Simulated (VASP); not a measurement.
# Al5In2Ga4BP12 (P1) in VASP: relaxation of cell and atoms with PBE

Aim: the relaxation of cell and atoms of Al5In2Ga4BP12 with PBE.

All numbers are computed with VASP 6.6.1; they aren't measurements. Logs are shortened: lines on timing, memory, paths and dates and some standing lists are left out, and cuts for length are marked.

### Step 1. The cell of the first run

The typed cell holds 24 atoms: a = 7.471 Å, b = 7.471 Å, c = 9.150 Å, α = 90.00°, β = 90.00°, γ = 120.00°.

### Step 2. Relaxation of cell and atoms, PBE

The input, INCAR:

```
SYSTEM = Al5In2Ga4BP12
  PREC = Accurate
  ENCUT = 560
  EDIFF = 1E-7
  ISMEAR = 0
  SIGMA = 0.1
  LREAL = Auto
  LASPH = .True.
  NELM = 120
  ALGO = Normal
  ISIF = 3
  LWAVE = .False.
  LCHARG = .False.
  GGA = PE
  IBRION = 2
  NSW = 70
  EDIFFG = -0.04
  ISYM = -1
  GGA_COMPAT = .False.
  NELMIN = 4
  KPAR = 1
```

The input, KPOINTS:

```
explicit points
4
Reciprocal
  0.25000000   0.25000000   0.25000000 2
  0.25000000   0.25000000   0.75000000 2
  0.25000000   0.75000000   0.25000000 2
  0.25000000   0.75000000   0.75000000 2
```

The input, POSCAR:

```
Al5In2Ga4BP12
1.0
   -5.2827549600     -5.2827549600      0.0000000000
    0.0000000000      5.2827549600      5.2827549600
   -5.2827549600      5.2827549600     -5.2827549600
B Al P Ga In
1 5 12 4 2
Direct
    0.6677665108      0.3307270474      0.3349644211
    0.0049322366      0.0048033085      0.9965953017
    0.8345913639      0.1650632363      0.6672916892
    0.3348553558      0.1714061982      0.6665927061
    0.8282819918      0.6609190244      0.6680028943
    0.6646893834      0.8316743914      0.3331793033
    0.3315467899      0.1663428124      0.9183996750
    0.8347177411      0.1663148840      0.9160900204
    0.6701069365      0.3399366711      0.5843637740
    0.1689259426      0.3324563949      0.5807249274
    0.5037505615      0.5039938250      0.2470942071
    0.9958586977      0.4977400845      0.2521950665
    0.3407315225      0.6660769684      0.9203317543
    0.8385035911      0.6684912413      0.9115273359
    0.6640389830      0.8338305044      0.5828200399
    0.1635672356      0.8296482902      0.5826181291
    0.4984719524      0.0034793831      0.2481098221
    0.0016101866      0.9970769645      0.2502466424
    0.1653854353      0.3339535646      0.3316863591
    0.0060879055      0.5039854053      0.9974567245
    0.3349110531      0.6677791705      0.6665655000
    0.1643888785      0.8332739026      0.3311828731
    0.4991218128      0.0007905756      0.0036569627
    0.5053770012      0.4962504079      0.0008820662
```

Potentials or basis: VASP PAW PBE potentials, release 64 (B, Al, P, Ga_d, In_d).

The run is started by

```console
$ cat potpaw_PBE.64/B/POTCAR potpaw_PBE.64/Al/POTCAR potpaw_PBE.64/P/POTCAR potpaw_PBE.64/Ga_d/POTCAR potpaw_PBE.64/In_d/POTCAR > POTCAR
$ mpirun -np 4 vasp_std > vasp.out
```

OUTCAR:

```text
SYSTEM = Al5In2Ga4BP12
   PREC = Accurate
   ENCUT = 560
   EDIFF = 1E-7
   ISMEAR = 0
   LREAL = Auto
   LASPH = .True.
   NELM = 120
   ISIF = 3
   GGA = PE
   IBRION = 2
   NSW = 70
   EDIFFG = -0.04
   ISYM = -1
   NELMIN = 4

 ion  position               nearest neighbor table
   1  0.668  0.331  0.335-  12 2.25  17 2.26   9 2.28  11 2.33
   2  0.005  0.005  0.997-   7 2.23   8 2.27  14 2.31  18 2.32
   3  0.835  0.165  0.667-   8 2.28  15 2.28  10 2.30   9 2.32
   4  0.335  0.171  0.667-  10 2.26   9 2.30   7 2.30  16 2.34
   5  0.828  0.661  0.668-   9 2.21  14 2.23  16 2.31  15 2.32  24 3.69
   6  0.665  0.832  0.333-  11 2.26  15 2.28  18 2.31  17 2.32
   7  0.332  0.166  0.918-   2 2.23  24 2.26  23 2.29   4 2.30
   8  0.835  0.166  0.916-   2 2.27   3 2.28  20 2.31  23 2.31
   9  0.670  0.340  0.584-   5 2.21   1 2.28   4 2.30   3 2.32
  10  0.169  0.332  0.581-   4 2.26  19 2.28   3 2.30  21 2.31
  11  0.504  0.504  0.247-  24 2.25   6 2.26  19 2.32   1 2.33
[... 9 lines left out ...]
  21  0.335  0.668  0.667-  15 2.26  16 2.29  10 2.31  13 2.32
  22  0.164  0.833  0.331-  18 2.24  12 2.29  17 2.29  16 2.30
  23  0.499  0.001  0.004-  17 2.24   7 2.29  13 2.30   8 2.31  24 3.68  24 3.79
  24  0.505  0.496  0.001-  11 2.25   7 2.26  13 2.29  14 2.31  23 3.68   5 3.69  23 3.79

IMPORTANT INFORMATION: All symmetrisations will be switched off!
NOSYMM: (Re-)initialisation of all symmetry stuff for point group C_1.

----------------------------------------------------------------------------------------

                                     Primitive cell

  volume of cell :     442.2855

  direct lattice vectors                    reciprocal lattice vectors
    -5.282754960 -5.282754960  0.000000000    -0.126196780 -0.063098390  0.063098390
     0.000000000  5.282754960  5.282754960    -0.063098390  0.063098390  0.126196780
    -5.282754960  5.282754960 -5.282754960    -0.063098390  0.063098390 -0.063098390

  length of vectors
     7.470943711  7.470943711  9.149999995     0.154558859  0.154558859  0.109289618

  position of ions in fractional coordinates (direct lattice)
     0.667766511  0.330727047  0.334964421
     0.004932237  0.004803309  0.996595302
     0.834591364  0.165063236  0.667291689
     0.334855356  0.171406198  0.666592706
     0.828281992  0.660919024  0.668002894
     0.664689383  0.831674391  0.333179303
[... 16 lines left out ...]
     0.499121813  0.000790576  0.003656963
     0.505377001  0.496250408  0.000882066

  ion indices of the primitive-cell ions
   primitive index   ion index
                 1           1
                 2           2
                 3           3
                 4           4
                 5           5
                 6           6
[... 16 lines left out ...]
                23          23
                24          24

----------------------------------------------------------------------------------------

 KPOINTS: explicit points

Read explicit list of k-points.

 Found      4 k-points:

 Following reciprocal coordinates:
            Coordinates               Weight
  0.250000  0.250000  0.250000      0.250000
  0.250000  0.250000  0.750000      0.250000
  0.250000  0.750000  0.250000      0.250000
  0.250000  0.750000  0.750000      0.250000
   k-points           NKPTS =      4   k-points in BZ     NKDIM =      4   number of bands    NBANDS=     96
   number of dos      NEDOS =    301   number of ions     NIONS =     24
   total plane-waves  NPLWV = 259200
   dimension x,y,z NGX =    60 NGY =   60 NGZ =   72
   dimension x,y,z NGXF=   120 NGYF=  120 NGZF=  144
   ions per type =               1   5  12   4   2
   NGX,Y,Z   is equivalent  to a cutoff of  13.35, 13.35, 13.08 a.u.
   NGXF,Y,Z  is equivalent  to a cutoff of  26.70, 26.70, 26.16 a.u.
 SYSTEM =  Al5In2Ga4BP12
   PREC   = accura    normal or accurate (medium, high low for compatibility)
   ISTART =      0    job   : 0-new  1-cont  2-samecut
   ICHARG =      2    charge: 1-file 2-atom 10-const
   ISPIN  =      1    spin polarized calculation?
   LNONCOLLINEAR =      F non collinear calculations
   LSORBIT =      F    spin-orbit coupling
   LASPH  =      T    aspherical Exc in radial PAW
   ENCUT  =  560.0 eV  41.16 Ry    6.42 a.u.  14.42 14.42 17.66*2*pi/ulx,y,z
   NELM   =    120;   NELMIN=  4; NELMDL= -5     # of ELM steps
   EDIFF  = 0.1E-06   stopping-criterion for ELM
   LREAL  =      T    real-space projection
   EDIFFG = -.4E-01   stopping-criterion for IOM
   NSW    =     70    number of steps for IOM
   IBRION =      2    ionic relax: 0-MD 1-quasi-New 2-CG
   NFREE  =      1    steps in history (QN), initial steepest desc. (CG)
   ISIF   =      3    stress and relaxation
   ISYM   =     -1    0-nonsym 1-usesym 2-fastsym
   POTIM  = 0.5000    time-step for ionic-motion
   TEBEG  =    0.0;   TEEND  =   0.0 temperature during run
   PSTRESS=    0.0 pullay stress
   NELECT =     156.0000    total number of electrons
   NUPDOWN=      -1.0000    fix difference up-down
   EMIN   =  10.00;   EMAX   =-10.00  energy-range for DOS
   EFERMI =   0.00;   METHOD = LEGACY
   ISMEAR =     0;   SIGMA  =   0.10  broadening in eV -4-tet -1-fermi 0-gaus
   EFERMI_NEDOS =   21; number of points for ismear=-14 and -15
   IALGO  =     38    algorithm
   IMIX   =      4    mixing-type and parameters
     AMIX     =   0.40;   BMIX     =  1.00
     AMIX_MAG =   1.60;   BMIX_MAG =  1.00
  volume/ion in A,a.u.               =      18.43       124.36
  Fermi-wavevector in a.u.,A,eV,Ry     =   1.156686  2.185820 18.203541  1.337923
  Thomas-Fermi vector in A             =   2.293304
   LORBIT       =      0    0 simple, 1 ext, 2 COOP (PROOUT), +10 PAW based schemes
   GGA     = PE    functional components
   LHFCALC =     F    Hartree Fock is set to
   AEXX    =    0.0000 exact exchange contribution
   IVDW    =     0    specifies the selected vdW correction
   LEPSILON=     F    determine dielectric tensor
   LRPA    =     F    only Hartree local field effects (RPA)
 conjugate gradient relaxation of ions
 non-spin polarized calculation
 Gauss-broadening in eV      SIGMA  =   0.10
  energy-cutoff  :      560.00
  volume of cell :      442.29
 maximum number of plane-waves:     13319
 NGX is ok and might be reduce to    60

--------------------------------------- Ionic step        1  -------------------------------------------

 number of electron     156.0000008 magnetization

 Free energy of the ion-electron system (eV)
  ---------------------------------------------------
  ext. energy  EPLUGINS =         0.00000000
  ---------------------------------------------------
  free energy    TOTEN  =      -111.18202118 eV

  energy without entropy =     -111.18202118  energy(sigma->0) =     -111.18202118

------------------------ aborting loop because EDIFF is reached ----------------------------------------

  FORCE on cell =-STRESS in cart. coord.  units (eV):
  Direction    XX          YY          ZZ          XY          YZ          ZX
  --------------------------------------------------------------------------------------
  -------------------------------------------------------------------------------------
  Total       43.0281690     40.9635793     43.3619786     -2.3194072     -0.9649335      0.0266526
  in kB      155.8693751    148.3904069    157.0785990     -8.4020436     -3.4954679      0.0965491
  external PRESSURE =     153.7794603 kB  Pullay stress =       0.0000000 kB
[... 43 lines left out ...]
  energy  without entropy=     -111.1820211835  energy(sigma->0) =     -111.18202118

--------------------------------------- Ionic step        2  -------------------------------------------

 number of electron     155.9999975 magnetization

 E-fermi :   3.8557     XC(G=0):  -8.9399

 val. band max:        3.4131961536   @ k =   0.2500   0.7500   0.2500
 cond. band min:       5.0172499937   @ k =   0.2500   0.7500   0.7500
 fundamental gap:      1.6040538401
 Fermi energy:         3.8557216506

 k-point     1 :       0.2500    0.2500    0.2500
  band No.  band energies     occupation
      1     -10.8058      2.00000
      2     -10.7963      2.00000
      3     -10.7774      2.00000
      4     -10.7675      2.00000
      5     -10.7467      2.00000
      6     -10.7387      2.00000
[... 361 lines left out ...]
     89       6.5519      0.00000
     90       6.6641      0.00000
 [bands above 90 left out]

------------------------ aborting loop because EDIFF is reached ----------------------------------------

  FORCE on cell =-STRESS in cart. coord.  units (eV):
  Direction    XX          YY          ZZ          XY          YZ          ZX
  --------------------------------------------------------------------------------------
  -------------------------------------------------------------------------------------
  Total      -24.5330180    -26.4708070    -25.3633537      1.2045268     -0.0801190     -0.8680527
  in kB      -69.5157776    -75.0066189    -71.8685835      3.4130990     -0.2270220     -2.4596795
  external PRESSURE =     -72.1303267 kB  Pullay stress =       0.0000000 kB
[... 97 lines left out ...]
  FREE ENERGIE OF THE ION-ELECTRON SYSTEM (eV)
  ---------------------------------------------------
  free  energy   TOTEN  =      -115.5238649382 eV

  energy  without entropy=     -115.5238649382  energy(sigma->0) =     -115.52386494

[... ionic steps 4 to 14 ...]

--------------------------------------- Ionic step       15  -------------------------------------------

 number of electron     155.9999996 magnetization

------------------------ aborting loop because EDIFF is reached ----------------------------------------

  FORCE on cell =-STRESS in cart. coord.  units (eV):
  Direction    XX          YY          ZZ          XY          YZ          ZX
  --------------------------------------------------------------------------------------
  -------------------------------------------------------------------------------------
  Total        0.1996941      0.1174527      0.2063009      0.0068290      0.0602521      0.0051088
  in kB        0.6409582      0.3769880      0.6621639      0.0219190      0.1933913      0.0163977
  external PRESSURE =       0.5600367 kB  Pullay stress =       0.0000000 kB
[... 101 lines left out ...]
  energy  without entropy=     -116.4185710297  energy(sigma->0) =     -116.41857103

--------------------------------------- Ionic step       17  -------------------------------------------

 number of electron     155.9999996 magnetization

 Free energy of the ion-electron system (eV)
  ---------------------------------------------------
  ext. energy  EPLUGINS =         0.00000000
  ---------------------------------------------------
  free energy    TOTEN  =      -116.41923819 eV

  energy without entropy =     -116.41923819  energy(sigma->0) =     -116.41923819

 E-fermi :   5.1286     XC(G=0):  -9.4553

 val. band max:        4.6191565767   @ k =   0.2500   0.7500   0.2500
 cond. band min:       6.1838642353   @ k =   0.2500   0.7500   0.7500
 fundamental gap:      1.5647076586
 Fermi energy:         5.1286310775

 k-point     1 :       0.2500    0.2500    0.2500
  band No.  band energies     occupation
      1      -9.7793      2.00000
      2      -9.7630      2.00000
      3      -9.7506      2.00000
      4      -9.7439      2.00000
      5      -9.7348      2.00000
      6      -9.7198      2.00000
[... 361 lines left out ...]
     89       7.9426      0.00000
     90       8.0175      0.00000
 [bands above 90 left out]

------------------------ aborting loop because EDIFF is reached ----------------------------------------

  FORCE on cell =-STRESS in cart. coord.  units (eV):
  Direction    XX          YY          ZZ          XY          YZ          ZX
  --------------------------------------------------------------------------------------
  -------------------------------------------------------------------------------------
  Total       -0.1752364     -0.2040136     -0.1754094      0.0187055     -0.0426860     -0.0487776
  in kB       -0.5616572     -0.6538921     -0.5622117      0.0599538     -0.1368145     -0.1563391
  external PRESSURE =      -0.5925870 kB  Pullay stress =       0.0000000 kB
[... 39 lines left out ...]
  FREE ENERGIE OF THE ION-ELECTRON SYSTEM (eV)
  ---------------------------------------------------
  free  energy   TOTEN  =      -116.4192381889 eV

  energy  without entropy=     -116.4192381889  energy(sigma->0) =     -116.41923819

 reached required accuracy - stopping structural energy minimisation
```

Wall time 12 min (4 MPI ranks of AMD EPYC 9R45 (Zen 5), shared host); peak memory 0.28 GiB.

What came out:

```
Free energy                           : -116.4192 eV
Relaxed volume                        : 20.83 Å³/atom
Relaxed cell                          : a = 7.741 Å, b = 7.739 Å, c = 9.566 Å, α = 90.35°, β = 89.53°, γ = 119.28°
Space group after relaxing (to 0.1 Å) : P1 (No. 1)
Energy gained by relaxing             : 218.2 meV/atom
Ionic steps                           : 17
Pressure after relaxing               : -0.1 GPa
Largest force after relaxing          : 0.023 eV/Å
Band gap on the k mesh                : 1.56 eV (least direct gap 1.64 eV)
```

Forces in eV/Å, atoms in the order of the input:
```
B   -0.021 -0.001  0.004
Al   0.004 -0.003  0.001
Al   0.006  0.003 -0.011
Al   0.001 -0.002 -0.001
Al   0.006  0.008  0.002
Al  -0.002  0.000 -0.003
P    0.002 -0.003  0.002
P    0.000 -0.012  0.003
P   -0.012 -0.008 -0.004
P    0.001 -0.002 -0.008
P   -0.002  0.002  0.008
P   -0.008  0.006 -0.010
P    0.006  0.015 -0.006
P    0.005 -0.001  0.005
P   -0.009 -0.019  0.006
P    0.003  0.009  0.010
P   -0.006 -0.009 -0.002
P   -0.015  0.000  0.000
Ga  -0.002  0.005  0.008
Ga   0.023  0.003 -0.001
Ga   0.007 -0.004  0.004
Ga  -0.010 -0.009 -0.007
In   0.005  0.009  0.000
In   0.018  0.011  0.000
```

Step by step:
```tsv
step	energy change (eV)	largest force (eV/Å)	pressure (GPa)	volume (Å³)
1	0.0000	4.9567	15.38	442.29
2	-3.1139	0.8911	-7.21	565.43
3	-4.3418	1.5403	-1.68	515.79
4	-4.3423	1.5737	-1.46	514.25
5	-4.8396	1.0899	-0.62	506.14
6	-5.0613	0.5835	0.73	496.12
7	-5.1553	0.3535	-0.11	500.68
8	-5.1553	0.3535	-0.11	500.68
9	-5.1961	0.2200	-0.08	500.30
10	-5.2015	0.2601	-0.06	500.10
11	-5.2163	0.1875	0.06	499.24
12	-5.2180	0.2006	0.12	498.82
13	-5.2297	0.1110	-0.02	499.64
14	-5.2318	0.1071	-0.10	500.15
15	-5.2365	0.0511	0.06	499.17
16	-5.2365	0.0541	0.07	499.09
17	-5.2372	0.0234	-0.06	499.88
```

Final structure:
```xyz
24
Lattice="-5.5118 -5.4354 0.0216 -0.0255 5.4394 5.5056 -5.5460 5.4913 -5.5321" Properties=species:S:1:pos:R:3 pbc="T T T"
B    -5.5923    0.0489   -0.0378
Al   -5.5039    5.4303   -5.4790
Al   -8.2512    0.0166   -2.6863
Al   -5.4871    2.6582   -2.6687
Al   -8.2629    2.6847    0.0104
Al   -5.6132    2.7632    2.7258
P    -6.7687    4.0586   -4.0687
P    -9.7002    1.3303   -4.0263
P    -6.7799    1.2280   -1.2138
P    -4.1388    4.0999   -1.3695
P    -4.4052    1.3078    1.1565
P    -6.7781   -1.1916    1.2487
P    -6.8767    6.9054   -1.4563
P    -9.7226    4.0143   -1.3052
P    -6.9609    4.1434    1.3445
P    -4.1526    6.8209    1.3760
P    -4.3891   -1.1241   -1.3113
P    -6.8506   -4.0921   -1.3176
Ga   -2.7669    2.7348   -0.0102
Ga   -5.5278   -2.6599    2.7029
Ga   -5.5433    5.4979   -0.0360
Ga   -2.7766    5.4792    2.7544
In   -2.8344   -2.6532    0.0006
In   -2.8588   -0.0009    2.6942
```

Caveat: spin-orbit coupling is left out, which moves the levels of the heavy elements; a shifted mesh leaves out Γ, where band edges can lie. A k mesh can miss the band edges.
